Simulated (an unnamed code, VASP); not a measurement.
# Two plane-wave programs on GaSb

INCAR

```
SYSTEM = GaSb
PREC = Accurate
ENCUT = 400
EDIFF = 1E-6
ISMEAR = 0
SIGMA = 0.01
LREAL = .False.
LASPH = .True.
NELM = 120
ALGO = Normal
ISIF = 2
LWAVE = .False.
LCHARG = .True.
LDIPOL = .True.
IDIPOL = 3
DIPOL = 0.5 0.5 0.500
GGA = PE
IVDW = 12
LELF = .True.
LVHAR = .True.
LVACPOTAV = .True.
NBANDS = 16
GGA_COMPAT = .False.
NELMDL = -8
```

The input KPOINTS:

```
regular mesh
0
Gamma
  9 9 1
  0 0 0
```

The input POSCAR:

```
GaSb
1.0
    4.2740000000      0.0000000000      0.0000000000
   -2.1370000000      3.7013925758      0.0000000000
    0.0000000000      0.0000000000     28.0000000000
Ga Sb
1 1
Direct
    0.3333333333      0.6666666667      0.5161964286
    0.6666666667      0.3333333333      0.4838035714
```

Input for the unnamed code:

```yaml
crystal:
  lattice:
    - [4.274, 0.0, 0.0]
    - [-2.137, 3.7013925758, 0.0]
    - [0.0, 0.0, 28.0]
  atoms:
    - { symbol: Ga, position: [0.3333333333, 0.6666666667, 0.5161964286] }
    - { symbol: Sb, position: [0.6666666667, 0.3333333333, 0.4838035714] }
  periodic: [true, true, false]
basis:
  ecutwfc: 420
kpoints:
  mp_grid: { grid: [9, 9, 1] }
hamiltonian:
  xc: pbe
  dispersion: d3bj
scf:
  occupations: { method: gaussian, width: 0.01 }
output:
  forces: true
  stress: true
  eigenvalues: true
```

Alike in both runs: task single point; functional PBE; dispersion D3(BJ); k mesh 9 × 9 × 1; occupations gaussian, width 0.01 eV; no spin polarisation.

|  | VASP | unnamed code |
| --- | --- | --- |
| version | VASP 6.6.1 | unnamed code |
| potentials or method | VASP PAW PBE potentials, release 64 (Ga_d, Sb), cutoff 400 eV | scalar-relativistic, plane waves, PAW |
| valence electrons in the cell | 18 | 28 |

```csv
,VASP,unnamed code,unnamed code less VASP
gap on the k mesh at the Fermi level (eV),0.59,0.59,+0.001
least direct gap on the mesh (eV),1.17,1.18,+0.010
rms of the force components (eV/Å),0.305,0.315,+0.0103
```

Atom by atom the forces differ by 0.010 eV/Å (rms over components). VASP's potentials hold 18 valence electrons a cell and the unnamed code's 28, so a difference there can come from the potentials and not from the codes.

Neither program's run includes spin-orbit coupling.

Cost of the runs:

- unnamed code: 14 s of wall time on 1 thread of an Arm Neoverse V1, started by `dft run input.yaml --threads 1 --pin off --max-ram 3072MiB --backend cpu --events-out ev --progress --plain --runs-dir out`.

Each time is that of a single run on a host shared with other jobs, which can slow it. A time includes anything else that the run computed. The unnamed code was a development build.
